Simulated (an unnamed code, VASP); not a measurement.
# GaSb in VASP and in the unnamed code

```xyz
2
Lattice="0.0000 3.2119 2.9061 3.2119 0.0000 2.9061 3.2119 3.2119 0.0000" Properties=species:S:1:pos:R:3 pbc="T T T"
Ga    0.0000    0.0000    0.0000
Sb    4.8179    4.8179    4.3591
```

Change from the starting cell: strain +0.050 along x and y, -0.050 along z, atoms carried along.

Alike in both runs: task single point; functional PBE; k mesh 14 × 14 × 14; occupations gaussian, width 0.15 eV; no spin polarisation.

|  | VASP | unnamed code |
| --- | --- | --- |
| version | VASP 6.6.1 | unnamed code |
| potentials or method | VASP PAW PBE potentials, release 64 (Ga_d, Sb) | scalar-relativistic, plane waves, PAW |
| plane-wave cutoff (eV) | 520 | 420 |
| valence electrons in the cell | 18 | 28 |

The unnamed code gave:

```
gap on the k mesh at the Fermi level (eV)                     : 0.15
least direct gap on the mesh (eV)                             : 0.48
pressure (GPa)                                                : -0.1
traceless stress, the component that is largest in VASP (GPa) : 2.26
```

Question: Which values does VASP return?

Answer: gap on the k mesh at the Fermi level (eV): 0.14; least direct gap on the mesh (eV): 0.48; pressure (GPa): 0.0; traceless stress, the component that is largest in VASP (GPa): 2.25.

The functional is the same, so the differences come from potentials, cutoffs and numerics. VASP's potentials hold 18 valence electrons a cell and the unnamed code's 28, so a difference there can come from the potentials and not from the codes.

Spin-orbit coupling is off throughout.

How long it took:

- unnamed code: 6.9 s of wall time on 1 thread of an AMD EPYC 9R45 (Zen 5), started by `dft run input.yaml --threads 1 --pin off --max-ram 2560MiB --backend cpu --events-out ev --progress --plain --runs-dir out`.

Each time is that of a single run on a shared host, so it is rough. A time includes anything else that the run computed. The unnamed code was a development build. These times show the scale of the cost.
